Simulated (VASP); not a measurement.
## SnS2: electric field gradients with PBE

The system is SnS2.

```
CELL_PARAMETERS angstrom
-5.45850 3.15147 5.86800
5.45850 -3.15147 5.86800
1.81950 3.15147 -5.86800
ATOMIC_POSITIONS crystal
Sn 0.00000 0.00000 0.00000
Sn 0.50000 0.50000 0.00000
Sn 0.50000 0.00000 0.50000
Sn 0.00000 0.50000 0.50000
S 0.46011 0.29345 0.50000
S 0.96011 0.79345 0.50000
S 0.96011 0.29345 0.00000
S 0.46011 0.79345 0.00000
S 0.53989 0.70655 0.50000
S 0.03989 0.20655 0.50000
S 0.03989 0.70655 0.00000
S 0.53989 0.20655 0.00000
```

- Program: VASP 6.6.1
- Task: electric field gradients
- Functional: PBE
- Potentials or basis: VASP PAW PBE potentials, release 64 (Sn_d, S)
- Cutoff: 400 eV
- k mesh: 5 × 5 × 5
- Occupations: gaussian, width 0.01 eV
- Spin: no spin polarisation
- Dipole correction: no
- Further INCAR settings: ALGO = Normal; EDIFF = 1e-08; NBANDS = 64

```yaml
Pressure: 3.2 GPa
Band_gap_on_the_k_mesh: 1.39 eV
Largest_electric_field_gradient_by_atom: Sn +8.6; S -37.2 V/Å²
```

Stress tensor (GPa, compression positive):
```
3.59 0.00 0.00
0.00 3.59 0.00
0.00 0.00 2.43
```

Levels at points of the mesh, in eV from the valence-band top:
```tsv
k point	band 49	band 50	band 51	band 52	band 53	band 54	band 55	band 56
(0.00, 0.00, 0.00)	-0.34	-0.34	-0.28	-0.02	1.45	1.45	1.74	1.95
```

Electric field gradients, principal values (V/Å²):
```csv
atom,least,middle,greatest (by size)
1 Sn,-4.285,-4.287,8.572
2 Sn,-4.285,-4.287,8.572
3 Sn,-4.285,-4.287,8.572
4 Sn,-4.285,-4.287,8.572
5 S,18.619,18.620,-37.239
6 S,18.619,18.620,-37.239
7 S,18.619,18.620,-37.239
8 S,18.619,18.620,-37.239
9 S,18.619,18.620,-37.239
10 S,18.619,18.620,-37.239
11 S,18.619,18.620,-37.239
12 S,18.619,18.620,-37.239
```

It took 16 min on 1 thread of AMD EPYC 7R43 64-Core Processor (Zen 3), with other jobs on the host, peak memory 0.54 GiB.

Caveat: the cell stands under pressure; without QUAD_EFG the Cq values of the log hold for a quadrupole moment of 1 mb, not for the nuclei; spin-orbit coupling is left out, which moves the levels of the heavy elements; an odd mesh through Γ misses points on the zone boundary, where band edges can lie.
